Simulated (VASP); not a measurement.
# CoW3 (P4/mmm) in VASP: a series of runs

CoW3 is run at these levels: PBEsol; tasks: single point.

Program: VASP 6.6.1. These are calculated values, not measurements. Logs are shortened: lines on timing, memory, paths and dates and some standing lists are left out, and cuts for length are marked.

### Step 1. The cell of the first run

Symmetry: P4/mmm, No. 123, tetragonal system. The conventional cell has a = 4.051 Å, b = 4.051 Å, c = 3.762 Å, α = 90.00°, β = 90.00°, γ = 90.00°. Within 3.6 Å of Co (site symmetry 4/mmm) lie 12 W at 2.76 to 2.86 Å. Within 3.6 Å of W (site symmetry mmm) lie 4 Co at 2.76 Å and 8 W at 2.76 to 2.86 Å. Within 3.6 Å of W (site symmetry 4/mmm) lie 8 W at 2.76 Å and 4 Co at 2.86 Å.

### Step 2. Single point, PBEsol (strain +0.050 along x and y, -0.025 along z)

INCAR

```
PREC     = Accurate       # precision mode
ENCUT    = 520            # plane-wave cutoff, eV
EDIFF    = 1E-6           # SCF threshold, eV
ISMEAR   = 0              # smearing method
SIGMA    = 0.15           # smearing width, eV
LREAL    = F              # projectors in reciprocal space
LASPH    = T              # aspherical terms in the spheres
NELM     = 80             # most SCF steps
ALGO     = Fast           # electronic algorithm
ISIF     = 2              # what is computed and relaxed
LWAVE    = F              # write WAVECAR
LCHARG   = F              # write CHGCAR
GGA      = PS             # functional
NBANDS   = 34             # bands
```

KPOINTS

```
regular mesh
0
Gamma
  12 12 12
```

POSCAR

```
CoW3
1.0
    4.0511572256      0.0000000000      0.0000000000
    0.0000000000      4.0511572256      0.0000000000
    0.0000000000      0.0000000000      3.7617888524
Co W
1 3
Direct
    0.0000000000      0.0000000000      0.0000000000
    0.0000000000      0.5000000000      0.5000000000
    0.5000000000      0.0000000000      0.5000000000
    0.5000000000      0.5000000000      0.0000000000
```

Potentials or basis: VASP PAW PBE potentials, release 64 (Co, W_sv).

Started as:

```console
$ cat potpaw_PBE.64/Co/POTCAR potpaw_PBE.64/W_sv/POTCAR > POTCAR
$ mpirun -np 1 vasp_std > vasp.out
```

OUTCAR:

```text
PREC = Accurate
   ENCUT = 520
   EDIFF = 1E-6
   ISMEAR = 0
   LREAL = F
   LASPH = T
   NELM = 80
   ISIF = 2
   GGA = PS

 ion  position               nearest neighbor table
   1  0.000  0.000  0.000-   2 2.76   3 2.76   2 2.76   3 2.76   2 2.76   2 2.76   3 2.76   3 2.76
                             4 2.86   4 2.86   4 2.86   4 2.86
   2  0.000  0.500  0.500-   1 2.76   4 2.76   1 2.76   4 2.76   1 2.76   1 2.76   4 2.76   4 2.76
                             3 2.86   3 2.86   3 2.86   3 2.86
   3  0.500  0.000  0.500-   1 2.76   4 2.76   1 2.76   4 2.76   4 2.76   4 2.76   1 2.76   1 2.76
                             2 2.86   2 2.86   2 2.86   2 2.86
   4  0.500  0.500  0.000-   2 2.76   3 2.76   2 2.76   3 2.76   3 2.76   3 2.76   2 2.76   2 2.76
                             1 2.86   1 2.86   1 2.86   1 2.86

  LATTYP: Found a simple tetragonal cell.
 ALAT       =     4.0511572256
 C/A-ratio  =     0.9285714286

  Lattice vectors:

 A1 = (   4.0511572256,   0.0000000000,   0.0000000000)
 A2 = (   0.0000000000,   4.0511572256,   0.0000000000)
 A3 = (   0.0000000000,   0.0000000000,   3.7617888524)

Analysis of symmetry for initial positions (statically):
=====================================================================
 Subroutine PRICEL returns:
 Original cell was already a primitive cell.

 Routine SETGRP: Setting up the symmetry group for a
 simple tetragonal supercell.

 Subroutine GETGRP returns: Found 16 space group operations
 (whereof 16 operations were pure point group operations)
 out of a pool of 16 trial point group operations.

The static configuration has the point symmetry D_4h.

Analysis of symmetry for dynamics (positions and initial velocities):
=====================================================================
 Subroutine PRICEL returns:
 Original cell was already a primitive cell.

 Routine SETGRP: Setting up the symmetry group for a
 simple tetragonal supercell.

 Subroutine GETGRP returns: Found 16 space group operations
 (whereof 16 operations were pure point group operations)
 out of a pool of 16 trial point group operations.

The dynamic configuration has the point symmetry D_4h.

 Subroutine INISYM returns: Found 16 space group operations
 (whereof 16 operations are pure point group operations),
 and found     1 'primitive' translations

----------------------------------------------------------------------------------------

[... 95 lines left out ...]
   NELM   =     80;   NELMIN=  2; NELMDL= -5     # of ELM steps
   EDIFF  = 0.1E-05   stopping-criterion for ELM
   LREAL  =      F    real-space projection
   EDIFFG = 0.1E-04   stopping-criterion for IOM
   NSW    =      0    number of steps for IOM
   IBRION =     -1    ionic relax: 0-MD 1-quasi-New 2-CG
   NFREE  =      0    steps in history (QN), initial steepest desc. (CG)
   ISIF   =      2    stress and relaxation
   ISYM   =      2    0-nonsym 1-usesym 2-fastsym
   POTIM  = 0.5000    time-step for ionic-motion
   TEBEG  =    0.0;   TEEND  =   0.0 temperature during run
   PSTRESS=    0.0 pullay stress
   NELECT =      51.0000    total number of electrons
   NUPDOWN=      -1.0000    fix difference up-down
   EMIN   =  10.00;   EMAX   =-10.00  energy-range for DOS
   EFERMI =   0.00;   METHOD = LEGACY
   ISMEAR =     0;   SIGMA  =   0.15  broadening in eV -4-tet -1-fermi 0-gaus
   EFERMI_NEDOS =   21; number of points for ismear=-14 and -15
   IALGO  =     68    algorithm
   IMIX   =      4    mixing-type and parameters
     AMIX     =   0.40;   BMIX     =  1.00
     AMIX_MAG =   1.60;   BMIX_MAG =  1.00
  volume/ion in A,a.u.               =      15.43       104.16
  Fermi-wavevector in a.u.,A,eV,Ry     =   1.536081  2.902772 32.103542  2.359544
  Thomas-Fermi vector in A             =   2.642779
   LORBIT       =      0    0 simple, 1 ext, 2 COOP (PROOUT), +10 PAW based schemes
   GGA     = PS    functional components
   LHFCALC =     F    Hartree Fock is set to
   AEXX    =    0.0000 exact exchange contribution
   IVDW    =     0    specifies the selected vdW correction
   LEPSILON=     F    determine dielectric tensor
   LRPA    =     F    only Hartree local field effects (RPA)
 non-spin polarized calculation
 RMM-DIIS sequential band-by-band and
 Gauss-broadening in eV      SIGMA  =   0.15
  energy-cutoff  :      520.00
  volume of cell :       61.74
 maximum number of plane-waves:      1682
   NGX = 15   NGY = 15   NGZ = 13

 number of electron      50.9999989 magnetization

 Free energy of the ion-electron system (eV)
  ---------------------------------------------------
  ext. energy  EPLUGINS =         0.00000000
  ---------------------------------------------------
  free energy    TOTEN  =       -47.90019324 eV

  energy without entropy =      -47.84172381  energy(sigma->0) =      -47.87095853

 E-fermi :   9.8454     XC(G=0): -13.4018

 val. band max:        9.8449173372   @ k =   0.2500   0.1667   0.5000
 cond. band min:       9.8476461821   @ k =   0.0000   0.0000   0.5000
 fundamental gap:      0.0027288448
 Fermi energy:         9.8453815545

 k-point     1 :       0.0000    0.0000    0.0000
  band No.  band energies     occupation
      1     -63.9340      2.00000
      2     -63.8383      2.00000
      3     -63.7148      2.00000
      4     -28.5278      2.00000
      5     -28.5278      2.00000
      6     -28.5019      2.00000
[... 877 lines left out ...]
     33      13.0775      0.00000
     34      13.6121      0.00000

 [... further k-points ...]

------------------------ aborting loop because EDIFF is reached ----------------------------------------

  FORCE on cell =-STRESS in cart. coord.  units (eV):
  Direction    XX          YY          ZZ          XY          YZ          ZX
  --------------------------------------------------------------------------------------
  -------------------------------------------------------------------------------------
  Total       -6.8946661     -6.8946661     -6.9152276      0.0000000     -0.0000000      0.0000000
  in kB     -178.9250765   -178.9250765   -179.4586709      0.0000000     -0.0000000      0.0000000
  external PRESSURE =    -179.1029413 kB  Pullay stress =       0.0000000 kB

 VOLUME and BASIS-vectors are now :
 -----------------------------------------------------------------------------
  energy-cutoff  :      520.00
  volume of cell :       61.74
      direct lattice vectors                 reciprocal lattice vectors
     4.051157226  0.000000000  0.000000000     0.246843049  0.000000000  0.000000000
     0.000000000  4.051157226  0.000000000     0.000000000  0.246843049  0.000000000
     0.000000000  0.000000000  3.761788852     0.000000000  0.000000000  0.265830975

 POSITION                                       TOTAL-FORCE (eV/Angst)
 -----------------------------------------------------------------------------------
      0.00000      0.00000      0.00000         0.000000      0.000000      0.000000
      0.00000      2.02558      1.88089         0.000000      0.000000      0.000000
      2.02558      0.00000      1.88089         0.000000      0.000000      0.000000
      2.02558      2.02558      0.00000         0.000000      0.000000      0.000000
 -----------------------------------------------------------------------------------
    total drift:                                0.000000      0.000000     -0.000000

  FREE ENERGIE OF THE ION-ELECTRON SYSTEM (eV)
  ---------------------------------------------------
  free  energy   TOTEN  =       -47.9001932379 eV

  energy  without entropy=      -47.8417238131  energy(sigma->0) =      -47.87095853
```

OSZICAR:

```text
N       E                     dE             d eps       ncg     rms          rms(c)
DAV:   1     0.594138668664E+03    0.59414E+03   -0.27926E+04 13456   0.177E+03
DAV:   2    -0.167463754007E+02   -0.61089E+03   -0.59371E+03 13776   0.535E+02
[... 11 lines left out ...]
RMM:  14    -0.479007356574E+02   -0.57415E-03   -0.56853E-03 17960   0.344E-01    0.459E-01
RMM:  15    -0.479002029022E+02    0.53276E-03   -0.12079E-03 15900   0.230E-01    0.960E-02
RMM:  16    -0.479001876886E+02    0.15214E-04   -0.42644E-04 19088   0.957E-02    0.657E-02
RMM:  17    -0.479001914323E+02   -0.37437E-05   -0.99068E-05 19474   0.479E-02    0.206E-02
RMM:  18    -0.479001929251E+02   -0.14928E-05   -0.19412E-05 18227   0.237E-02    0.324E-03
RMM:  19    -0.479001932379E+02   -0.31276E-06   -0.26139E-06 11193   0.109E-02
   1 F= -.47900193E+02 E0= -.47870959E+02  d E =-.584694E-01
```

stdout:

```text
POSCAR found type information on POSCAR CoW
 POSCAR found :  2 types and       4 ions
 scaLAPACK will be used
 -----------------------------------------------------------------------------
|                                                                             |
|                                                                             |
|     You enforced a specific xc type in the INCAR file but a different       |
|     I HOPE YOU KNOW WHAT YOU ARE DOING!                                     |
|                                                                             |
 -----------------------------------------------------------------------------

 LDA part: xc-table for (Slater+PW92), standard interpolation
 POSCAR, INCAR and KPOINTS ok, starting setup
 FFT: planning ... GRIDC
 FFT: planning ... GRID_SOFT
 FFT: planning ... GRID
 WAVECAR not read
 entering main loop
```

Run time: 5 min. Hardware: 1 thread of Intel Xeon 6975P-C (Granite Rapids), shared host; peak memory 0.42 GiB.

What came out:

```yaml
Free_energy: -47.9002 eV
Pressure: -17.9 GPa
Band_gap_on_the_k_mesh: zero (an odd number of electrons rules out a gap without spin polarisation)
```

Levels at points of the mesh, in eV from the Fermi level:
```csv
k point,band 21,band 22,band 23,band 24,band 25,band 26,band 27,band 28,band 29,band 30
"(0.00, 0.00, 0.00)",-1.20,-0.63,0.10,0.51,2.37,2.37,2.64,2.73,2.73,3.45
"(0.50, 0.00, 0.00)",-1.91,-1.68,-1.08,-0.30,0.28,0.29,0.39,0.92,1.57,1.76
"(0.50, 0.50, 0.00)",-1.71,-1.68,-1.68,-1.68,-0.94,0.47,0.47,0.72,0.72,0.79
"(0.00, 0.00, 0.50)",-1.87,-1.87,-0.79,0.00,0.00,0.70,0.72,1.11,1.35,1.35
"(0.50, 0.00, 0.50)",-1.98,-1.89,-1.87,-1.68,-0.84,0.51,0.56,1.13,1.17,1.18
"(0.50, 0.50, 0.50)",-1.08,-0.82,-0.33,-0.33,0.35,0.41,0.41,0.96,2.04,2.47
```

Caveat: the cell differs from its parent crystal (strain +0.050 along x and y, -0.025 along z); the cell stands under tension; the PAW data sets were made with another functional, which shifts forces and pressure a little; spin-orbit coupling is left out, which moves the levels of the heavy elements; the run has no spin polarisation. Spin polarisation is off, so any magnetic state and its effect on volume and gap are missing.

### Step 3. Single point, PBEsol (strain -0.025 along x and y, +0.050 along z)

INCAR

```
SYSTEM = CoW3
ALGO = Fast
EDIFF = 1E-6
ENCUT = 520
GGA = PS
ISIF = 2
ISMEAR = 0
LASPH = .TRUE.
LCHARG = .FALSE.
LREAL = .FALSE.
LWAVE = .FALSE.
NBANDS = 34
NELM = 60
PREC = Accurate
SIGMA = 0.15
```

KPOINTS

```
k-points
0
G
  12 12 12
  0 0 0
```

POSCAR

```
CoW3
1.0
    3.7617888524      0.0000000000      0.0000000000
    0.0000000000      3.7617888524      0.0000000000
    0.0000000000      0.0000000000      4.0511572256
Co W
1 3
Direct
    0.0000000000      0.0000000000      0.0000000000
    0.0000000000      0.5000000000      0.5000000000
    0.5000000000      0.0000000000      0.5000000000
    0.5000000000      0.5000000000      0.0000000000
```

Potentials or basis: VASP PAW PBE potentials, release 64 (Co, W_sv).

Started as:

```console
$ cat potpaw_PBE.64/Co/POTCAR potpaw_PBE.64/W_sv/POTCAR > POTCAR
$ mpirun -np 1 vasp_std > vasp.out
```

It took 3 min on 1 thread of Intel Xeon 6975P-C (Granite Rapids), shared host; peak memory 0.4 GiB.

Results (log left out):

```
Free energy            : -48.1226 eV
Pressure               : 1.5 GPa
Band gap on the k mesh : zero (an odd number of electrons rules out a gap without spin polarisation)
```

Stress tensor (GPa, compression positive):
```
 2.83  0.00  0.00
 0.00  2.83  0.00
 0.00  0.00 -1.05
```

Levels at points of the mesh, in eV from the Fermi level:
| k point | band 22 | band 23 | band 24 | band 25 | band 26 | band 27 | band 28 | band 29 |
| --- | --- | --- | --- | --- | --- | --- | --- | --- |
| (0.00, 0.00, 0.00) | -0.89 | 0.08 | 0.62 | 2.19 | 2.90 | 2.90 | 3.14 | 3.66 |
| (0.50, 0.00, 0.00) | -1.85 | -0.98 | 0.10 | 0.15 | 0.38 | 0.81 | 0.91 | 1.52 |
| (0.50, 0.50, 0.00) | -2.12 | -2.10 | -1.83 | -0.96 | 0.66 | 0.66 | 1.21 | 1.21 |
| (0.00, 0.00, 0.50) | -2.01 | -1.30 | -0.68 | 0.22 | 0.42 | 0.42 | 1.17 | 1.63 |
| (0.50, 0.00, 0.50) | -1.97 | -1.93 | -1.91 | -0.99 | 0.51 | 0.51 | 0.93 | 0.99 |
| (0.50, 0.50, 0.50) | -0.77 | -0.77 | -0.25 | 0.48 | 0.48 | 0.58 | 1.26 | 2.37 |

Caveat: the cell differs from its parent crystal (strain -0.025 along x and y, +0.050 along z); the PAW data sets were made with another functional, which shifts forces and pressure a little; spin-orbit coupling is left out, which moves the levels of the heavy elements; the run has no spin polarisation. Spin polarisation is off, so any magnetic state and its effect on volume and gap are missing.
